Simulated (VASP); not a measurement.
# Co (Pm-3m) in VASP: single point with PBEsol

Aim: the single point of Co with PBEsol.

Program: VASP 6.6.1. These are calculated values, not measurements. Logs are shortened: lines on timing, memory, paths and dates and some standing lists are left out, and cuts for length are marked.

**1. The cell of the first run**

The structure is cubic, space group Pm-3m (No. 221). Conventional cell: a = 2.251 Å, b = 2.251 Å, c = 2.251 Å, α = 90.00°, β = 90.00°, γ = 90.00°. Co (site symmetry m-3m) has 6 Co at 2.25 Å within 3.0 Å.

**2. Single point, PBEsol**

File INCAR:

```
  PREC = Accurate
  ENCUT = 520
  EDIFF = 1E-6
  ISMEAR = -1
  SIGMA = 0.13605693000000002
  LREAL = F
  LASPH = T
  NELM = 80
  ALGO = Normal
  ISIF = 2
  LWAVE = F
  LCHARG = F
  GGA = PS
  NBANDS = 10
```

File KPOINTS:

```
Automatic mesh
0
Gamma
  14 14 14
```

File POSCAR:

```
Co
1.0
    2.2506171147      0.0000000000      0.0000000000
    0.0000000000      2.2506171147      0.0000000000
    0.0000000000      0.0000000000      2.2506171147
Co
1
Direct
    0.0000000000      0.0000000000      0.0000000000
```

Potentials or basis: VASP PAW PBE potentials, release 64 (Co).

Started as:

```bash
$ cat potpaw_PBE.64/Co/POTCAR > POTCAR
$ mpirun -np 1 vasp_std > vasp.out
```

OUTCAR:

```text
PREC = Accurate
   ENCUT = 520
   EDIFF = 1E-6
   ISMEAR = -1
   LREAL = F
   LASPH = T
   NELM = 80
   ISIF = 2
   GGA = PS

 ion  position               nearest neighbor table
   1  0.000  0.000  0.000-

  LATTYP: Found a simple cubic cell.
 ALAT       =     2.2506171147

  Lattice vectors:

 A1 = (   2.2506171147,   0.0000000000,   0.0000000000)
 A2 = (   0.0000000000,   2.2506171147,   0.0000000000)
 A3 = (   0.0000000000,   0.0000000000,   2.2506171147)

Analysis of symmetry for initial positions (statically):
=====================================================================
 Subroutine PRICEL returns:
 Original cell was already a primitive cell.

 Routine SETGRP: Setting up the symmetry group for a
 simple cubic supercell.

 Subroutine GETGRP returns: Found 48 space group operations
 (whereof 48 operations were pure point group operations)
 out of a pool of 48 trial point group operations.

The static configuration has the point symmetry O_h .

Analysis of symmetry for dynamics (positions and initial velocities):
=====================================================================
 Subroutine PRICEL returns:
 Original cell was already a primitive cell.

 Routine SETGRP: Setting up the symmetry group for a
 simple cubic supercell.

 Subroutine GETGRP returns: Found 48 space group operations
 (whereof 48 operations were pure point group operations)
 out of a pool of 48 trial point group operations.

The dynamic configuration has the point symmetry O_h .

 Subroutine INISYM returns: Found 48 space group operations
 (whereof 48 operations are pure point group operations),
 and found     1 'primitive' translations

----------------------------------------------------------------------------------------

                                     Primitive cell

  volume of cell :      11.4000

  direct lattice vectors                    reciprocal lattice vectors
     2.250617115  0.000000000  0.000000000     0.444322579  0.000000000  0.000000000
     0.000000000  2.250617115  0.000000000     0.000000000  0.444322579  0.000000000
     0.000000000  0.000000000  2.250617115     0.000000000  0.000000000  0.444322579

  length of vectors
     2.250617115  2.250617115  2.250617115     0.444322579  0.444322579  0.444322579

  position of ions in fractional coordinates (direct lattice)
     0.000000000  0.000000000  0.000000000

  ion indices of the primitive-cell ions
   primitive index   ion index
                 1           1

----------------------------------------------------------------------------------------

 KPOINTS: Automatic mesh

Automatic generation of k-mesh.
 Grid dimensions read from file:
 generate k-points for:   14   14   14

 Generating k-lattice:

  Cartesian coordinates                     Fractional coordinates (reciprocal lattice)
     0.031737327  0.000000000  0.000000000     0.071428571  0.000000000  0.000000000
     0.000000000  0.031737327  0.000000000     0.000000000  0.071428571  0.000000000
     0.000000000  0.000000000  0.031737327     0.000000000  0.000000000  0.071428571

  Length of vectors
     0.031737327  0.031737327  0.031737327

  Shift w.r.t. Gamma in fractional coordinates (k-lattice)
     0.000000000  0.000000000  0.000000000

 Subroutine IBZKPT returns following result:
 ===========================================

 Found    120 irreducible k-points:

 Following reciprocal coordinates:
            Coordinates               Weight
  0.000000  0.000000  0.000000      1.000000
  0.071429  0.000000  0.000000      6.000000
  0.142857  0.000000  0.000000      6.000000
  0.214286  0.000000  0.000000      6.000000
  0.285714  0.000000  0.000000      6.000000
  0.357143  0.000000  0.000000      6.000000
[... 16 lines left out ...]
  0.285714  0.214286  0.000000     24.000000
  0.357143  0.214286  0.000000     24.000000
 [... further k-points ...]
   k-points           NKPTS =    120   k-points in BZ     NKDIM =    120   number of bands    NBANDS=     10
   number of dos      NEDOS =    301   number of ions     NIONS =      1
   total plane-waves  NPLWV =   5832
   dimension x,y,z NGX =    18 NGY =   18 NGZ =   18
   dimension x,y,z NGXF=    36 NGYF=   36 NGZF=   36
   ions per type =               1
   NGX,Y,Z   is equivalent  to a cutoff of  13.30, 13.30, 13.30 a.u.
   NGXF,Y,Z  is equivalent  to a cutoff of  26.59, 26.59, 26.59 a.u.
 SYSTEM =  unknown system
   PREC   = accura    normal or accurate (medium, high low for compatibility)
   ISTART =      0    job   : 0-new  1-cont  2-samecut
   ICHARG =      2    charge: 1-file 2-atom 10-const
   ISPIN  =      1    spin polarized calculation?
   LNONCOLLINEAR =      F non collinear calculations
   LSORBIT =      F    spin-orbit coupling
   LASPH  =      T    aspherical Exc in radial PAW
   ENCUT  =  520.0 eV  38.22 Ry    6.18 a.u.   4.18  4.18  4.18*2*pi/ulx,y,z
   NELM   =     80;   NELMIN=  2; NELMDL= -5     # of ELM steps
   EDIFF  = 0.1E-05   stopping-criterion for ELM
   LREAL  =      F    real-space projection
   EDIFFG = 0.1E-04   stopping-criterion for IOM
   NSW    =      0    number of steps for IOM
   IBRION =     -1    ionic relax: 0-MD 1-quasi-New 2-CG
   NFREE  =      0    steps in history (QN), initial steepest desc. (CG)
   ISIF   =      2    stress and relaxation
   ISYM   =      2    0-nonsym 1-usesym 2-fastsym
   POTIM  = 0.5000    time-step for ionic-motion
   TEBEG  =    0.0;   TEEND  =   0.0 temperature during run
   PSTRESS=    0.0 pullay stress
   NELECT =       9.0000    total number of electrons
   NUPDOWN=      -1.0000    fix difference up-down
   EMIN   =  10.00;   EMAX   =-10.00  energy-range for DOS
   EFERMI =   0.00;   METHOD = LEGACY
   ISMEAR =    -1;   SIGMA  =   0.14  broadening in eV -4-tet -1-fermi 0-gaus
   EFERMI_NEDOS =   21; number of points for ismear=-14 and -15
   IALGO  =     38    algorithm
   IMIX   =      4    mixing-type and parameters
     AMIX     =   0.40;   BMIX     =  1.00
     AMIX_MAG =   1.60;   BMIX_MAG =  1.00
  volume/ion in A,a.u.               =      11.40        76.93
  Fermi-wavevector in a.u.,A,eV,Ry     =   1.513053  2.859255 31.148204  2.289328
  Thomas-Fermi vector in A             =   2.622895
   LORBIT       =      0    0 simple, 1 ext, 2 COOP (PROOUT), +10 PAW based schemes
   GGA     = PS    functional components
   LHFCALC =     F    Hartree Fock is set to
   AEXX    =    0.0000 exact exchange contribution
   IVDW    =     0    specifies the selected vdW correction
   LEPSILON=     F    determine dielectric tensor
   LRPA    =     F    only Hartree local field effects (RPA)
 non-spin polarized calculation
  energy-cutoff  :      520.00
  volume of cell :       11.40
 maximum number of plane-waves:       320
 NGX is ok and might be reduce to    18
   NGX =  9   NGY =  9   NGZ =  9

 number of electron       8.9999989 magnetization

 Free energy of the ion-electron system (eV)
  ---------------------------------------------------
  ext. energy  EPLUGINS =         0.00000000
  ---------------------------------------------------
  free energy    TOTEN  =        -6.76821960 eV

  energy without entropy =       -6.61094404  energy(sigma->0) =       -6.68958182

 E-fermi :   9.4105     XC(G=0): -13.1984

 val. band max:        9.3968238890   @ k =   0.3571   0.2143   0.0714
 cond. band min:       9.4162721697   @ k =   0.2857   0.2143   0.0714
 fundamental gap:      0.0194482806
 Fermi energy:         9.4104686095

 k-point     1 :       0.0000    0.0000    0.0000
  band No.  band energies     occupation
      1       0.8680      2.00000
      2       5.5749      2.00000
      3       5.5749      2.00000
      4       9.9249      0.04458
      5       9.9249      0.04458
      6       9.9249      0.04458
      7      30.1684      0.00000
      8      30.1684      0.00000
      9      30.1684      0.00000
     10      34.3722      0.00000

 k-point     2 :       0.0714    0.0000    0.0000
  band No.  band energies     occupation
      1       1.0329      2.00000
      2       5.6023      2.00000
      3       5.6635      2.00000
      4       9.8470      0.07768
      5       9.8470      0.07768
      6       9.9311      0.04265
      7      28.2532      0.00000
      8      30.4003      0.00000
      9      30.4003      0.00000
     10      34.3641      0.00000

 k-point     3 :       0.1429    0.0000    0.0000
  band No.  band energies     occupation
      1       1.5143      2.00000
      2       5.6797      2.00000
      3       5.9197      2.00000
      4       9.6338      0.32452
      5       9.6338      0.32452
      6       9.9484      0.03765
      7      25.1763      0.00000
      8      31.0766      0.00000
      9      31.0766      0.00000
     10      34.3396      0.00000

 k-point     4 :       0.2143    0.0000    0.0000
  band No.  band energies     occupation
      1       2.2705      2.00000
      2       5.7934      2.00000
      3       6.3147      2.00000
      4       9.3376      1.26158
      5       9.3376      1.26158
      6       9.9735      0.03141
      7      22.1410      0.00000
      8      32.1477      0.00000
      9      32.1477      0.00000
     10      34.2989      0.00000
[... 222 lines left out ...]
 k-point    22 :       0.2143    0.2143    0.0000
  band No.  band energies     occupation
      1       3.5183      2.00000
      2       6.2061      2.00000
      3       6.8850      2.00000
      4       8.8473      1.96862
      5       9.3532      1.20733
      6       9.4799      0.75021
      7      22.5411      0.00000
      8      24.6161      0.00000
      9      34.0337      0.00000
     10      35.9381      0.00000

 k-point    23 :       0.2857    0.2143    0.0000
  band No.  band energies     occupation
      1       4.2868      2.00000
      2       6.3166      2.00000
      3       7.2922      2.00000
      4       8.8599      1.96563
      5       9.1059      1.80731
      6       9.4725      0.77604
      7      20.3127      0.00000
      8      25.0070      0.00000
      9      35.3743      0.00000
     10      35.8798      0.00000

 k-point    24 :       0.3571    0.2143    0.0000
  band No.  band energies     occupation
      1       5.0276      2.00000
      2       6.3540      2.00000
      3       7.4289      2.00000
      4       8.8529      1.96734
      5       9.4843      0.73530
      6       9.5062      0.66209
      7      17.8318      0.00000
      8      26.1447      0.00000
      9      33.9293      0.00000
     10      36.8014      0.00000

 [... further k-points ...]
[... 5 lines left out ...]
  --------------------------------------------------------------------------------------
  -------------------------------------------------------------------------------------
  Total       -0.0340506     -0.0340506     -0.0340506     -0.0000000     -0.0000000      0.0000000
  in kB       -4.7855373     -4.7855373     -4.7855373     -0.0000000     -0.0000000      0.0000000
  external PRESSURE =      -4.7855373 kB  Pullay stress =       0.0000000 kB

 VOLUME and BASIS-vectors are now :
 -----------------------------------------------------------------------------
  energy-cutoff  :      520.00
  volume of cell :       11.40
      direct lattice vectors                 reciprocal lattice vectors
     2.250617115  0.000000000  0.000000000     0.444322579  0.000000000  0.000000000
     0.000000000  2.250617115  0.000000000     0.000000000  0.444322579  0.000000000
     0.000000000  0.000000000  2.250617115     0.000000000  0.000000000  0.444322579

 POSITION                                       TOTAL-FORCE (eV/Angst)
 -----------------------------------------------------------------------------------
      0.00000      0.00000      0.00000         0.000000      0.000000      0.000000
 -----------------------------------------------------------------------------------
    total drift:                               -0.000000      0.000000      0.000000

  FREE ENERGIE OF THE ION-ELECTRON SYSTEM (eV)
  ---------------------------------------------------
  free  energy   TOTEN  =        -6.7682196029 eV

  energy  without entropy=       -6.6109440414  energy(sigma->0) =       -6.68958182
```

Run time: 4.8 s. Hardware: 1 thread of Intel Xeon 6975P-C (Granite Rapids), shared host; peak memory 0.13 GiB.

Results:

* Free energy: -6.7682 eV
* Pressure: -0.5 GPa

Caveat: the PAW data sets were made with another functional, which shifts forces and pressure a little; the run has no spin polarisation. Spin polarisation is off, so any magnetic state and its effect on volume and gap are missing.
